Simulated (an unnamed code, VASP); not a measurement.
Two plane-wave programs on SiW3

```
Si W
1.0
    -2.57720    2.57720    2.57720
     2.57720   -2.57720    2.57720
     2.57720    2.57720   -2.57720
Si W
1 3
Direct
  0.01940 0.01940 0.00000
  0.50000 0.50000 0.00000
  0.50000 0.00000 0.50000
  0.00000 0.50000 0.50000
```

Change from the starting cell: all Si atoms moved -0.100 Å, as atom 1 towards its neighbour atom 2 (W) at 2.577 Å.

Alike in both runs: task single point; functional PBEsol; k mesh 14 × 14 × 14; occupations gaussian, width 0.15 eV; no spin polarisation.

```csv
,VASP,unnamed code
version,VASP 6.6.1,unnamed code
potentials or method,"VASP PAW PBE potentials, release 64 (Si, W_sv)","scalar-relativistic, plane waves, PAW"
plane-wave cutoff (eV),520,420
valence electrons in the cell,46,46
```

VASP gave:

```
gap on the k mesh at the Fermi level (eV)                     : none
pressure (GPa)                                                : 0.9
traceless stress, the component that is largest in VASP (GPa) : 0.87
rms of the force components (eV/Å)                            : 0.332
```

Question: Estimate the unnamed code's values.

Answer: gap on the k mesh at the Fermi level (eV): none; pressure (GPa): 0.4; traceless stress, the component that is largest in VASP (GPa): 0.86; rms of the force components (eV/Å): 0.330.

VASP's potentials were made for PBE, not for PBEsol. Atom by atom the forces differ by 0.002 eV/Å (rms over components). A gap of «none» marks a metal or a gap that the smearing closes.

Spin-orbit coupling is off throughout.

How long it took:

- unnamed code: 55 s of wall time on 1 thread of an Intel Xeon Platinum 8259CL (Skylake/Cascade Lake), started by `dft run input.yaml --threads 1 --pin off --max-ram 2560MiB --backend cpu --events-out ev --progress --plain --runs-dir out`.

Each run was timed once on a shared host, so it is rough. A run may also have computed things that aren't shown. The unnamed code was a development build.
